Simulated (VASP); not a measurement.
Cd4O3: single point with PBE

Crystal: Cd4O3.

```
Cd O
1.0
     3.27936    0.00000    0.00000
    -1.63968    2.84001    0.00000
     0.00000    0.00000   11.17792
Cd O
4 3
Direct
  0.33333 0.66667 0.37151
  0.66667 0.33333 0.62849
  0.66667 0.33333 0.89505
  0.33333 0.66667 0.10495
  0.00000 0.00000 0.23633
  0.00000 0.00000 0.76367
  0.00000 0.00000 0.50000
```

The cell was generated, and may not be a known phase.

```yaml
Program: VASP 6.6.1
Task: single point
Functional: PBE
Potentials_or_basis: VASP PAW PBE potentials, release 64 (Cd, O)
Cutoff: 600 eV
k_mesh: 6 × 6 × 2
Occupations: gaussian, width 0.1 eV
Spin: collinear spin, ferromagnetic start
Starting_moments: "[0.0, 0.0, 0.0, 0.0, 1.0, 1.0, 1.0] μB"
```

```
Pressure                                              : 1.3 GPa
Largest force                                         : 0.061 eV/Å
Band gap on the k mesh                                : zero (filled and empty bands overlap)
Net moment                                            : 0.00 μB per cell
Valence electrons inside the program's atomic spheres : Cd 10.21, 10.27 (each value once); O 4.90, 4.91 (each value once)
```

Forces in eV/Å, atoms in the order of the input:
```
Cd   0.000  0.000 -0.061
Cd   0.000  0.000  0.061
Cd   0.000  0.000  0.009
Cd   0.000  0.000 -0.009
O    0.000  0.000 -0.033
O    0.000  0.000  0.033
O    0.000  0.000  0.000
```

Levels at points of the mesh, in eV from the Fermi level:
Spin up:
| k point | band 29 | band 30 | band 31 | band 32 | band 33 | band 34 | band 35 | band 36 | band 37 | band 38 |
| --- | --- | --- | --- | --- | --- | --- | --- | --- | --- | --- |
| (0.00, 0.00, 0.00) | -1.77 | -1.59 | -1.59 | -1.53 | -1.53 | -0.37 | -0.13 | 3.34 | 3.82 | 8.76 |
| (0.50, 0.00, 0.00) | -2.70 | -1.96 | -1.88 | -1.59 | -0.52 | 0.51 | 2.93 | 3.96 | 4.05 | 4.73 |
| (0.00, 0.00, 0.50) | -1.77 | -1.76 | -1.56 | -1.56 | -1.55 | -1.55 | 1.45 | 1.59 | 6.05 | 6.05 |
| (0.50, 0.00, 0.50) | -2.65 | -2.26 | -2.07 | -1.53 | -0.61 | 0.83 | 3.00 | 3.47 | 4.00 | 5.05 |
Spin down:
```
           k point  band 30  band 31  band 32  band 33  band 34  band 35  band 36  band 37
(0.00, 0.00, 0.00)    -1.59    -1.59    -1.53    -1.53    -0.37    -0.13     3.34     3.82
(0.50, 0.00, 0.00)    -1.96    -1.88    -1.59    -0.52     0.51     2.93     3.96     4.05
(0.00, 0.00, 0.50)    -1.76    -1.56    -1.56    -1.55    -1.55     1.45     1.59     6.05
(0.50, 0.00, 0.50)    -2.26    -2.07    -1.53    -0.61     0.83     3.00     3.47     4.00
```

It took 3.4 min on 1 thread of Oxide Virtual Turin-like Processor, with other jobs on the host, peak memory 0.32 GiB.

Caveat: the k points lie up to 0.37 Å⁻¹ apart, too coarse for converged energies and pressures of a metal.
